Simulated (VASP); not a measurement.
Write the native input for VASP 6.6.1 that does the following.

* Task: single point
* Functional: PBE
* Dispersion: D3(BJ)
* Potentials or basis: VASP PAW PBE potentials, release 64 (Ru_pv, Al)
* Cutoff: 500 eV
* k mesh: 14 × 14 × 14
* Occupations: gaussian, width 0.1 eV
* Spin: no spin polarisation
* Dipole correction: no
* Further INCAR settings: ALGO = Normal; EDIFF = 1e-06; NBANDS = 16

The structure of AlRu lies in POSCAR:

```
AlRu
1.0
    2.9732536547      0.0000000000      0.0000000000
    0.0000000000      2.9732536547      0.0000000000
    0.0000000000      0.0000000000      2.9732536547
Ru Al
1 1
Direct
    0.0000000000      0.0000000000      0.0000000000
    0.5000000000      0.5000000000      0.5000000000
```

These files were run (other wordings do the same):

INCAR

```
ALGO = Normal ; EDIFF = 1E-6
ENCUT = 500 ; GGA = PE
GGA_COMPAT = False ; ISIF = 2
ISMEAR = 0 ; IVDW = 12
LASPH = True ; LCHARG = False
LREAL = False ; LWAVE = False
NBANDS = 16 ; NELM = 120
PREC = Accurate ; SIGMA = 0.1
```

KPOINTS

```
k-points
0
Gamma
  14 14 14
```

Potentials or basis: VASP PAW PBE potentials, release 64 (Ru_pv, Al).

Command:

```sh
$ cat potpaw_PBE.64/Ru_pv/POTCAR potpaw_PBE.64/Al/POTCAR > POTCAR
$ mpirun -np 1 vasp_std > vasp.out
```

Results of the run:

| Property | Result |
| --- | --- |
| Pressure | 0.0 GPa |
| Band gap on the k mesh | zero (an odd number of electrons rules out a gap without spin polarisation) |
| Dispersion energy per atom | -0.525 eV |

It took 20 s on 1 thread of Intel Xeon 8481C (shared host), peak memory 0.18 GiB.
